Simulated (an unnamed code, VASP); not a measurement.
## AlFe: VASP beside the unnamed code

Contents of INCAR:

```
SYSTEM = AlFe
PREC = Accurate
ENCUT = 520
EDIFF = 1E-7
ISMEAR = 0
SIGMA = 0.15
LREAL = .False.
LASPH = .True.
NELM = 150
ALGO = Normal
ISIF = 2
LWAVE = .False.
LCHARG = .False.
ISPIN = 2
MAGMOM = 0 0.75
LORBIT = 11
LMAXMIX = 4
GGA = PS
NBANDS = 16
```

KPOINTS

```
regular mesh
0
Gamma
  18 18 18
  0 0 0
```

The input POSCAR:

```
AlFe
1.0
    3.1051114423      0.0000000000      0.0000000000
    0.0000000000      3.1051114423      0.0000000000
    0.0000000000      0.0000000000      2.5794160751
Al Fe
1 1
Direct
    0.0000000000      0.0000000000      0.0000000000
    0.5000000000      0.5000000000      0.5000000000
```

Input for the unnamed code:

```yaml
crystal:
  lattice:
    - [3.1051114423, 0.0, 0.0]
    - [0.0, 3.1051114423, 0.0]
    - [0.0, 0.0, 2.5794160751]
  atoms:
    - { symbol: Al, position: [0.0, 0.0, 0.0] }
    - { symbol: Fe, position: [0.5, 0.5, 0.5], spin: 0.75 }
basis:
  ecutwfc: 520.0
kpoints:
  mp_grid: { grid: [18, 18, 18] }
hamiltonian:
  xc: pbesol
scf:
  occupations: { method: gaussian, width: 0.15 }
output:
  forces: true
  stress: true
  eigenvalues: true
  populations: true
magnetization:
  spin_polarized: true
```

Alike in both runs: task single point; functional PBEsol; k mesh 18 × 18 × 18; occupations gaussian, width 0.15 eV; collinear spin.

|  | VASP | unnamed code |
| --- | --- | --- |
| version | VASP 6.6.1 | unnamed code |
| potentials or method | VASP PAW PBE potentials, release 64 (Al, Fe) | scalar-relativistic, plane waves, PAW |
| plane-wave cutoff (eV) | 520 | 520 |
| valence electrons in the cell | 11 | 19 |

The unnamed code gave:

| Item | Value |
| --- | --- |
| gap on the k mesh at the Fermi level (eV) | none |
| pressure (GPa) | -4.8 |
| traceless stress, the component that is largest in VASP (GPa) | 11.31 |
| net moment per atom (μB) | 0.73 |
| size of the moment on the site where the two differ most (μB) | 0.06 |

Question: Estimate VASP's values.

Answer: gap on the k mesh at the Fermi level (eV): none; pressure (GPa): -4.7; traceless stress, the component that is largest in VASP (GPa): 11.46; net moment per atom (μB): 0.72; size of the moment on the site where the two differ most (μB): 0.04.

VASP's potentials were made for PBE, not for PBEsol. Site moments also hang on the region over which each program counts them. A gap of «none» marks a metal or a gap that the smearing closes. VASP's potentials hold 11 valence electrons a cell and the unnamed code's 19, so a difference there can come from the potentials and not from the codes.

Time and hardware:

- unnamed code: 33 s of wall time on 1 thread of an Arm Neoverse V2, started by `dft run input.yaml --threads 1 --pin off --max-ram 2048MiB --backend cpu --events-out ev --progress --plain --runs-dir out`.

Each time is that of a single run on a host shared with other jobs, which can slow it. A run may also have computed things that aren't shown. The unnamed code was a development build.
